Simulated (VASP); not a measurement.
Input of a VASP 6.6.1 run:

Contents of INCAR:

```
SYSTEM = TiB2
PREC = Accurate ; ENCUT = 520
EDIFF = 1E-8 ; ISMEAR = -1
SIGMA = 0.08 ; LREAL = .FALSE.
LASPH = .TRUE. ; NELM = 60
ALGO = Normal ; ISIF = 2
LWAVE = .FALSE. ; LCHARG = .FALSE.
GGA = PS ; LEFG = .TRUE.
NBANDS = 16
```

KPOINTS

```
regular mesh
0
G
  15 15 13
  0 0 0
```

The input POSCAR:

```
TiB2
1.0
    3.0291982016     -0.0302919820     -0.0302919820
   -1.5408327268      2.6385085867     -0.0110876350
   -0.0322840000     -0.0322840000      3.2284000000
Ti B
1 2
Direct
    0.0000000000      0.0000000000      0.0000000000
    0.3333333333      0.6666666667      0.5000000000
    0.6666666667      0.3333333333      0.5000000000
```

Potentials or basis: VASP PAW PBE potentials, release 64 (Ti_sv, B).

Command:

```console
$ cat potpaw_PBE.64/Ti_sv/POTCAR potpaw_PBE.64/B/POTCAR > POTCAR
$ mpirun -np 1 vasp_std > vasp.out
```

**Question.** Estimate the largest force.

**Answer.** 0.072 eV/Å.

**Question.** Estimate the pressure.

**Answer.** -4.4 GPa.

**Question.** Predict the band gap on the k mesh.

**Answer.** Zero (bands 9 and 10 overlap by 0.37 eV).

Stress tensor (GPa, compression positive):
```
-3.44  6.05  5.29
 6.05 -3.51  5.28
 5.29  5.28 -6.31
```

Caveat: the cell differs from its parent crystal (equal xy, yz and zx shear strains of -2 %); the cell stands under tension; without QUAD_EFG the Cq values of the log hold for a quadrupole moment of 1 mb, not for the nuclei; the PAW data sets were made with another functional, which shifts forces and pressure a little.

Timing: the VASP run behind this (3 atoms in its input) took 10 min on one MPI rank of Intel Xeon (Emerald Rapids). The host was shared, so the time is rough.
